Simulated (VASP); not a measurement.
# Si12N16O (a cell with a defect) (O interstitial hop between voids) in VASP: a series of runs

The runs below take Si12N16O (a cell with a defect) (O interstitial hop between voids) through single point, with PBE.

Everything below comes from runs of VASP 6.6.1. Logs are shortened: lines on timing, memory, paths and dates and some standing lists are left out, and cuts for length are marked.

## (1) The cell of the first run

The cell holds a defect, 29 atoms: a = 7.663 Å, b = 7.663 Å, c = 5.852 Å, α = 90.00°, β = 90.00°, γ = 120.00°.

## (2) Single point, PBE

Input file INCAR:

```
SYSTEM = Si12N16O
PREC = Accurate ; ENCUT = 520
EDIFF = 1E-6 ; ISMEAR = -1
SIGMA = 0.01 ; LREAL = .FALSE.
LASPH = .TRUE. ; NELM = 120
ALGO = Normal ; ISIF = 2
LWAVE = .FALSE. ; LCHARG = .FALSE.
GGA = PE ; NELECT = 136.0
NBANDS = 87 ; GGA_COMPAT = .FALSE.
```

Input file KPOINTS:

```
regular mesh
0
G
  1 1 1
  0 0 0
```

Input file POSCAR:

```
Si12N16O
1.0
    7.6633883341      0.0000000029      0.0000000000
   -3.8316941696      6.6366889750      0.0000000000
    0.0000000000      0.0000000000      5.8522780000
Si N O
12 16 1
Direct
    0.2347812598      0.8195249660      0.3861114380
    0.3609930594      0.1938245631      0.1072676041
    0.8096191566      0.5859423785      0.1222161126
    0.1666876263      0.3968556919      0.3715108381
    0.5947842449      0.7736607996      0.3753290523
    0.7538412203      0.1736053128      0.1227434273
    0.2071819277      0.8480315534      0.9013407337
    0.3982973765      0.2316121441      0.6163945741
    0.8194563303      0.5931168968      0.6232594023
    0.1774379566      0.4198274192      0.8705033097
    0.5796261529      0.7678106626      0.8744208696
    0.7692706776      0.1765883523      0.6242329653
    0.3310274057      0.6546955797      0.3923058688
    0.6469266520      0.3273468453      0.1234772469
    0.9635182206      0.6711332079      0.3707172832
    0.3652397373      0.9596858408      0.1537632135
    0.6620008430      0.7047731839      0.1246490838
    0.3058856882      0.2749448229      0.3649687074
    0.0262611454      0.3353074284      0.1199426730
    0.7160676444      0.0369637623      0.3771691524
    0.3217817410      0.6788420312      0.8740023513
    0.6605285070      0.3304436718      0.6107505373
    0.9504817557      0.6445433387      0.8748741740
    0.2856930999      0.9668389595      0.6302880389
    0.6748441852      0.7129353567      0.6247034973
    0.3636547448      0.3478068910      0.8562730476
    0.0294918055      0.3318036198      0.6240347561
    0.7003604842      0.0351817402      0.8704036124
    0.1245831665      0.0129700854     -0.0037666319
```

Potentials or basis: VASP PAW PBE potentials, release 64 (Si, N, O).

Started as:

```console
$ cat potpaw_PBE.64/Si/POTCAR potpaw_PBE.64/N/POTCAR potpaw_PBE.64/O/POTCAR > POTCAR
$ mpirun -np 1 vasp_gam > vasp.out
```

OUTCAR:

```text
SYSTEM = Si12N16O
   PREC = Accurate
   ENCUT = 520
   EDIFF = 1E-6
   ISMEAR = -1
   LREAL = .FALSE.
   LASPH = .TRUE.
   NELM = 120
   ISIF = 2
   GGA = PE
   NELECT = 136.0

 ion  position               nearest neighbor table
   1  0.235  0.820  0.386-  16 1.71  24 1.74  13 1.75  15 1.81   7 2.86   5 2.95   2 3.01   4 3.01
                             7 3.04   8 3.07   9 3.09
   2  0.361  0.194  0.107-  18 1.76  29 1.76  16 1.83  26 1.88  14 1.90   7 2.60   8 2.89   8 2.99
                             1 3.01  10 3.06   4 3.06   6 3.09
   3  0.810  0.586  0.122-  23 1.73  14 1.74  17 1.77  15 1.78   9 2.92   9 2.93   6 2.97   7 2.98
                             5 3.06  11 3.10
   4  0.167  0.397  0.372-  18 1.73  27 1.74  13 1.74  19 1.74  10 2.92  10 2.94   8 3.01   1 3.01
                            12 3.03   2 3.06   5 3.10   6 3.11
   5  0.595  0.774  0.375-  17 1.72  25 1.73  20 1.75  13 1.76  11 2.92  11 2.93   1 2.95  12 3.05
                             6 3.05   3 3.06   9 3.06   4 3.10
   6  0.754  0.174  0.123-  14 1.74  28 1.74  20 1.76  19 1.82  12 2.92  12 2.94   3 2.97   5 3.05
                            11 3.07   2 3.09   4 3.11
   7  0.207  0.848  0.901-  29 1.76  24 1.78  23 1.80  16 1.83  21 1.90   2 2.60   1 2.86   3 2.98
                             1 3.04   8 3.04   9 3.08
   8  0.398  0.232  0.616-  18 1.74  26 1.75  22 1.76  24 1.77   2 2.89   2 2.99   4 3.01   9 3.03
                             7 3.04   1 3.07  12 3.08  10 3.10
   9  0.819  0.593  0.623-  23 1.71  25 1.76  22 1.76  15 1.76   3 2.92   3 2.93  12 3.02   8 3.03
[... 8 lines left out ...]
  14  0.647  0.327  0.123-   3 1.74   6 1.74   2 1.90
  15  0.964  0.671  0.371-   9 1.76   3 1.78   1 1.81
  16  0.365  0.960  0.154-   1 1.71   7 1.83   2 1.83
  17  0.662  0.705  0.125-   5 1.72  11 1.76   3 1.77
  18  0.306  0.275  0.365-   4 1.73   8 1.74   2 1.76
[... 8 lines left out ...]
  27  0.029  0.332  0.624-   4 1.74  12 1.74  10 1.75
  28  0.700  0.035  0.870-  12 1.72   6 1.74  11 1.78
  29  0.125  0.013  0.996-   7 1.76   2 1.76

  LATTYP: Found a hexagonal cell.
 ALAT       =     7.6633883341
 C/A-ratio  =     0.7636671593

  Lattice vectors:

 A1 = (   7.6633883341,   0.0000000029,   0.0000000000)
 A2 = (  -3.8316941696,   6.6366889750,   0.0000000000)
 A3 = (   0.0000000000,   0.0000000000,   5.8522780000)

Analysis of symmetry for initial positions (statically):
=====================================================================
 Subroutine PRICEL returns:
 Original cell was already a primitive cell.

 Routine SETGRP: Setting up the symmetry group for a
 hexagonal supercell.

 Subroutine GETGRP returns: Found  1 space group operations
 (whereof  1 operations were pure point group operations)
 out of a pool of 24 trial point group operations.

The static configuration has the point symmetry C_1 .

[... 147 lines left out ...]
   NFREE  =      0    steps in history (QN), initial steepest desc. (CG)
   ISIF   =      2    stress and relaxation
   ISYM   =      2    0-nonsym 1-usesym 2-fastsym
   POTIM  = 0.5000    time-step for ionic-motion
   TEBEG  =    0.0;   TEEND  =   0.0 temperature during run
   PSTRESS=    0.0 pullay stress
   NELECT =     136.0000    total number of electrons
   NUPDOWN=      -1.0000    fix difference up-down
   EMIN   =  10.00;   EMAX   =-10.00  energy-range for DOS
   EFERMI =   0.00;   METHOD = LEGACY
   ISMEAR =    -1;   SIGMA  =   0.01  broadening in eV -4-tet -1-fermi 0-gaus
   EFERMI_NEDOS =   21; number of points for ismear=-14 and -15
   IALGO  =     38    algorithm
   IMIX   =      4    mixing-type and parameters
     AMIX     =   0.40;   BMIX     =  1.00
     AMIX_MAG =   1.60;   BMIX_MAG =  1.00
  volume/ion in A,a.u.               =      10.26        69.26
  Fermi-wavevector in a.u.,A,eV,Ry     =   1.260923  2.382800 21.632283  1.589928
  Thomas-Fermi vector in A             =   2.394409
   LORBIT       =      0    0 simple, 1 ext, 2 COOP (PROOUT), +10 PAW based schemes
   GGA     = PE    functional components
[... 5 lines left out ...]
 non-spin polarized calculation
  energy-cutoff  :      520.00
  volume of cell :      297.64
 maximum number of plane-waves:      3980
 NGX is ok and might be reduce to    60
   NGX = 29   NGY = 29   NGZ = 21

 number of electron     136.0000000 magnetization

 Free energy of the ion-electron system (eV)
  ---------------------------------------------------
  ext. energy  EPLUGINS =         0.00000000
  ---------------------------------------------------
  free energy    TOTEN  =      -213.11414899 eV

  energy without entropy =     -213.11414899  energy(sigma->0) =     -213.11414899

 E-fermi :   7.4400     XC(G=0): -10.9996

 val. band max:        7.1141954501   @ k =   0.0000   0.0000   0.0000
 cond. band min:      10.8393192158   @ k =   0.0000   0.0000   0.0000
 fundamental gap:      3.7251237658
 Fermi energy:         7.4399995625

 k-point     1 :       0.0000    0.0000    0.0000
  band No.  band energies     occupation
      1     -11.8822      2.00000
      2     -10.9223      2.00000
      3      -9.9224      2.00000
      4      -9.5721      2.00000
      5      -9.2833      2.00000
      6      -9.0658      2.00000
[... 72 lines left out ...]
     79      12.8861      0.00000
     80      13.3084      0.00000
 [bands above 80 left out]

------------------------ aborting loop because EDIFF is reached ----------------------------------------

  FORCE on cell =-STRESS in cart. coord.  units (eV):
  Direction    XX          YY          ZZ          XY          YZ          ZX
  --------------------------------------------------------------------------------------
  -------------------------------------------------------------------------------------
  Total        6.9077532     15.7936054     43.2923660     -2.1262500     -3.7199631      1.7823078
  in kB       37.1834900     85.0148161    233.0368799    -11.4453128    -20.0240520      9.5939188
  external PRESSURE =     118.4117287 kB  Pullay stress =       0.0000000 kB

 VOLUME and BASIS-vectors are now :
 -----------------------------------------------------------------------------
  energy-cutoff  :      520.00
  volume of cell :      297.64
      direct lattice vectors                 reciprocal lattice vectors
     7.663388334  0.000000003  0.000000000     0.130490581  0.075338772  0.000000000
    -3.831694170  6.636688975  0.000000000    -0.000000000  0.150677545  0.000000000
     0.000000000  0.000000000  5.852278000     0.000000000  0.000000000  0.170873632

 POSITION                                       TOTAL-FORCE (eV/Angst)
 -----------------------------------------------------------------------------------
     -1.34095      5.43893      2.25963        -0.000025     -0.002385      0.017648
      2.02375      1.28635      0.62776         0.023356      0.074392      0.033412
      3.95927      3.88872      0.71524        -0.004040      0.019845      0.000150
     -0.24324      2.63381      2.17418        -0.001054     -0.004090      0.007703
      1.59363      5.13455      2.19653         0.005909      0.006241     -0.001374
      5.11178      1.15216      0.71833         0.018173     -0.014829     -0.000053
[... 21 lines left out ...]
      5.23233      0.23349      5.09384        -0.002941      0.003589      0.000025
      0.90503      0.08608      5.83023        -0.071197     -0.007051      0.000148
 -----------------------------------------------------------------------------------
    total drift:                               -0.000430      0.000283     -0.000610

  FREE ENERGIE OF THE ION-ELECTRON SYSTEM (eV)
  ---------------------------------------------------
  free  energy   TOTEN  =      -213.1141489861 eV

  energy  without entropy=     -213.1141489861  energy(sigma->0) =     -213.11414899
```

It took 49 s on 1 thread of Intel Xeon 6975P-C, shared host; peak memory 0.4 GiB.

Results:

- Free energy: -213.1141 eV
- Largest force: 0.085 eV/Å

Forces in eV/Å, atoms in the order of the input:
```
Si   0.000 -0.002  0.018
Si   0.023  0.074  0.033
Si  -0.004  0.020  0.000
Si  -0.001 -0.004  0.008
Si   0.006  0.006 -0.001
Si   0.018 -0.015  0.000
Si   0.029 -0.051 -0.053
Si   0.000 -0.005  0.002
Si  -0.001  0.009  0.004
Si  -0.006 -0.013 -0.003
Si   0.016  0.010  0.005
Si   0.007 -0.004 -0.004
N   -0.001 -0.006  0.000
N   -0.006 -0.006  0.002
N    0.000 -0.004 -0.004
N    0.006 -0.001  0.009
N    0.005 -0.006  0.003
N   -0.001  0.008 -0.006
N   -0.001  0.005  0.002
N   -0.009  0.000  0.002
N   -0.005  0.001  0.001
N    0.006 -0.005 -0.001
N    0.000  0.005 -0.002
N    0.005 -0.002 -0.004
N   -0.003 -0.006 -0.005
N   -0.005 -0.006 -0.001
N   -0.002  0.003 -0.005
N   -0.003  0.004  0.000
O   -0.071 -0.007  0.000
```

Caveat: the k points lie up to 1.07 Å⁻¹ apart; the cell carries a net charge on a neutralising background, which shifts energy and pressure; the cell is charged against a uniform background, so pressure and absolute levels hang on convention.

## (3) Single point, PBE

Input file INCAR:

```
PREC = Accurate
ENCUT = 520
EDIFF = 1E-6
ISMEAR = -1
SIGMA = 0.01
LREAL = False
LASPH = True
NELM = 120
ALGO = Normal
ISIF = 2
LWAVE = False
LCHARG = False
GGA = PE
NELECT = 136.0
NBANDS = 87
GGA_COMPAT = False
```

Input file KPOINTS:

```
regular mesh
0
Gamma
  1 1 1
```

Input file POSCAR:

```
Si12N16O
1.0
    7.6633883300      0.0000000000      0.0000000000
   -3.8316941700      6.6366889800      0.0000000000
    0.0000000000      0.0000000000      5.8522780000
Si N O
12 16 1
Direct
    0.2266301236      0.8192510459      0.3736328621
    0.4156146826      0.2346748900      0.1365444668
    0.8215005238      0.5946603301      0.1257913974
    0.1669777224      0.3981483187      0.3668914303
    0.5930653253      0.7691754261      0.3747156941
    0.7700897913      0.1665000281      0.1219964566
    0.2240024759      0.8094581194      0.8726090788
    0.3593080609      0.2069317032      0.6516649919
    0.8121571588      0.5793952459      0.6249035378
    0.1673865969      0.3608733788      0.8576862577
    0.5806115518      0.7537376257      0.8732276135
    0.7578845008      0.1773258535      0.6209812989
    0.3304638200      0.6603880886      0.3611340161
    0.6766952353      0.3309087772      0.1427952612
    0.9622295597      0.6745799976      0.3751385004
    0.2926465114      0.9633481817      0.1210879747
    0.6795766310      0.7160558949      0.1276427853
    0.3192324285      0.2856131124      0.3806543298
    0.0311935119      0.3056515276      0.1154032722
    0.6979426298      0.0293613948      0.3745229299
    0.3199349715      0.6467613707      0.8739234118
    0.6431999645      0.3216258998      0.6244924272
    0.9576100241      0.6618612625      0.8751130902
    0.3062260142      0.9503070805      0.6252312830
    0.6655707596      0.7002428798      0.6209028871
    0.4058681710      0.3650782642      0.9042724699
    0.0161012357      0.3636587633      0.6067429907
    0.6911348236      0.0260924795      0.8704131769
    0.1118258127      0.1244651511     -0.2535768325
```

Potentials or basis: VASP PAW PBE potentials, release 64 (Si, N, O).

Started as:

```console
$ cat potpaw_PBE.64/Si/POTCAR potpaw_PBE.64/N/POTCAR potpaw_PBE.64/O/POTCAR > POTCAR
$ mpirun -np 1 vasp_gam > vasp.out
```

OUTCAR:

```text
PREC = Accurate
   ENCUT = 520
   EDIFF = 1E-6
   ISMEAR = -1
   LREAL = False
   LASPH = True
   NELM = 120
   ISIF = 2
   GGA = PE
   NELECT = 136.0

 ion  position               nearest neighbor table
   1  0.227  0.819  0.374-  24 1.71  15 1.76  13 1.76  16 1.76   7 2.92   7 2.93   5 3.02   4 3.02
                             3 3.06   8 3.08   2 3.09   9 3.13
   2  0.416  0.235  0.137-  26 1.71  18 1.74  14 1.75  16 1.81   8 2.86   3 2.95  10 3.01   6 3.01
                             8 3.04   4 3.07   1 3.09
   3  0.822  0.595  0.126-  23 1.72  15 1.73  17 1.75  14 1.76   9 2.92   9 2.93   2 2.95   5 3.05
                            11 3.05   7 3.06   1 3.06   6 3.10
[... 348 lines left out ...]
  in kB       82.8587245     39.1917250    232.9469467    -15.0657704     -1.8403680     22.1331858
  external PRESSURE =     118.3324654 kB  Pullay stress =       0.0000000 kB

 VOLUME and BASIS-vectors are now :
 -----------------------------------------------------------------------------
  energy-cutoff  :      520.00
  volume of cell :      297.64
      direct lattice vectors                 reciprocal lattice vectors
     7.663388330  0.000000000  0.000000000     0.130490582  0.075338772  0.000000000
    -3.831694170  6.636688980  0.000000000     0.000000000  0.150677545  0.000000000
     0.000000000  0.000000000  5.852278000     0.000000000  0.000000000  0.170873632

 POSITION                                       TOTAL-FORCE (eV/Angst)
 -----------------------------------------------------------------------------------
     -1.40236      5.43711      2.18660        -0.005185      0.007017      0.002044
      2.28581      1.55746      0.79910         0.003622     -0.008656      0.013284
      4.01692      3.94658      0.73617        -0.005798      0.006420     -0.004099
     -0.24597      2.64239      2.14715         0.005893     -0.000990     -0.011791
      1.59764      5.10478      2.19294         0.010672     -0.003491     -0.000624
      5.26352      1.10501      0.71396         0.003376      0.001651      0.004260
[... 21 lines left out ...]
      5.19646      0.17317      5.09390        -0.000248      0.006692      0.000009
      0.38005      0.82604      4.36828        -0.027854     -0.056530      0.007248
 -----------------------------------------------------------------------------------
    total drift:                               -0.000507     -0.000202     -0.000468

  FREE ENERGIE OF THE ION-ELECTRON SYSTEM (eV)
  ---------------------------------------------------
  free  energy   TOTEN  =      -213.1141280810 eV

  energy  without entropy=     -213.1141280809  energy(sigma->0) =     -213.11412808
```

OSZICAR:

```text
N       E                     dE             d eps       ncg     rms          rms(c)
DAV:   1     0.120648716349E+04    0.12065E+04   -0.77274E+04   174   0.154E+03
DAV:   2    -0.125009438567E+03   -0.13315E+04   -0.12727E+04   252   0.356E+02
DAV:   3    -0.247047245887E+03   -0.12204E+03   -0.12080E+03   204   0.116E+02
DAV:   4    -0.250102689287E+03   -0.30554E+01   -0.30444E+01   212   0.196E+01
DAV:   5    -0.250172527410E+03   -0.69838E-01   -0.69754E-01   212   0.297E+00    0.420E+01
DAV:   6    -0.213282954345E+03    0.36890E+02   -0.14660E+02   196   0.350E+01    0.183E+01
DAV:   7    -0.213201548312E+03    0.81406E-01   -0.66164E+00   220   0.809E+00    0.894E+00
DAV:   8    -0.213104032343E+03    0.97516E-01   -0.38096E-01   196   0.232E+00    0.308E+00
DAV:   9    -0.213108828856E+03   -0.47965E-02   -0.85044E-02   196   0.129E+00    0.464E-01
DAV:  10    -0.213112019033E+03   -0.31902E-02   -0.15449E-02   204   0.453E-01    0.357E-01
DAV:  11    -0.213113410332E+03   -0.13913E-02   -0.29199E-03   196   0.235E-01    0.172E-01
DAV:  12    -0.213114073094E+03   -0.66276E-03   -0.10602E-03   212   0.130E-01    0.389E-02
DAV:  13    -0.213114110501E+03   -0.37407E-04   -0.17106E-04   196   0.495E-02    0.173E-02
DAV:  14    -0.213114121744E+03   -0.11243E-04   -0.20743E-05   212   0.191E-02    0.784E-03
DAV:  15    -0.213114126340E+03   -0.45952E-05   -0.49134E-06   196   0.868E-03    0.347E-03
DAV:  16    -0.213114127990E+03   -0.16503E-05   -0.17013E-06   148   0.451E-03    0.162E-03
DAV:  17    -0.213114128081E+03   -0.90984E-07   -0.23576E-07   132   0.211E-03
   1 F= -.21311413E+03 E0= -.21311413E+03  d E =-.223561E-10
```

Run time: 52 s. Hardware: 1 thread of Intel Xeon 6975P-C, shared host; peak memory 0.4 GiB.

Results:

- Free energy: -213.1141 eV
- Largest force: 0.076 eV/Å

Forces on the atoms (eV/Å):
```
Si  -0.005  0.007  0.002
Si   0.004 -0.009  0.013
Si  -0.006  0.006 -0.004
Si   0.006 -0.001 -0.012
Si   0.011 -0.003 -0.001
Si   0.003  0.002  0.004
Si  -0.013  0.008  0.001
Si   0.066  0.016 -0.036
Si  -0.007  0.027  0.002
Si  -0.030  0.057  0.038
Si   0.022  0.002 -0.003
Si   0.005 -0.017 -0.003
N    0.002 -0.001  0.003
N   -0.001 -0.006 -0.001
N    0.004 -0.001  0.000
N    0.006  0.001  0.003
N   -0.007 -0.011  0.001
N   -0.003  0.001  0.005
N   -0.004  0.006  0.001
N    0.000  0.001 -0.001
N   -0.005 -0.004  0.000
N   -0.003 -0.008 -0.001
N    0.001 -0.003  0.001
N   -0.007  0.000  0.000
N   -0.004  0.000 -0.004
N   -0.015 -0.007 -0.013
N    0.008 -0.012 -0.003
N    0.000  0.007  0.000
O   -0.028 -0.057  0.007
```

Levels at points of the mesh, in eV from the Fermi level:
| k point | band 65 | band 66 | band 67 | band 68 | band 69 | band 70 | band 71 | band 72 |
| --- | --- | --- | --- | --- | --- | --- | --- | --- |
| (0.00, 0.00, 0.00) | -1.00 | -0.73 | -0.46 | -0.24 | 3.49 | 3.70 | 3.88 | 3.95 |

Caveat: the k points lie up to 1.07 Å⁻¹ apart; the cell carries a net charge on a neutralising background, which shifts energy and pressure; the cell is charged against a uniform background, so pressure and absolute levels hang on convention.
